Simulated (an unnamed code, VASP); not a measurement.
## CuO in VASP and in the unnamed code

```
Cu O
1.0
     1.99097   -2.15355    0.00000
     1.99097    2.15355    0.00000
     0.00000    0.00000    5.15593
Cu O
2 2
Cartesian
  0.9955 1.0768 0.0000
  0.9955 -1.0768 2.5780
  1.9910 0.0000 1.2890
  1.9910 0.0000 3.8669
```

Alike in both runs: task relaxation of cell and atoms; functional PBE; k mesh 14 × 14 × 8; occupations gaussian, width 0.1 eV; no spin polarisation.

|  | VASP | unnamed code |
| --- | --- | --- |
| version | VASP 6.6.1 | unnamed code |
| potentials or method | VASP PAW PBE potentials, release 64 (Cu, O) | scalar-relativistic, plane waves, PAW |
| plane-wave cutoff (eV) | 600 | 420 |
| valence electrons in the cell | 34 | 50 |

|  | VASP | unnamed code | unnamed code less VASP |
| --- | --- | --- | --- |
| gap on the k mesh at the Fermi level, each at its own relaxed structure (eV) | none | none | - |
| relaxed volume (Å³/atom) | 11.24 | 11.20 | -0.044 |
| relaxed length of the cell vector where the two differ most in proportion (Å) | 5.160 | 5.151 | -0.0082 |

A gap of «none» marks a metal or a gap that the smearing closes. VASP's potentials hold 34 valence electrons a cell and the unnamed code's 50, so a difference there can come from the potentials and not from the codes.

Time and hardware:

|  | VASP | unnamed code |
| --- | --- | --- |
| wall time | not given | 206 s |
| run on | 1 core | 1 thread |
| processor | virtual AMD Turin | Arm Neoverse V1 |
| launch command | `mpirun -np 1 vasp_std > vasp.out` | `dft run input.yaml --threads 1 --pin off --max-ram 2560MiB --backend cpu --events-out ev --progress --plain --runs-dir out` |

Each run was timed once on a shared host, so it is rough. The unnamed code's time covers its whole relaxation, of 11 steps. The unnamed code was a development build. These times show the scale of the cost.
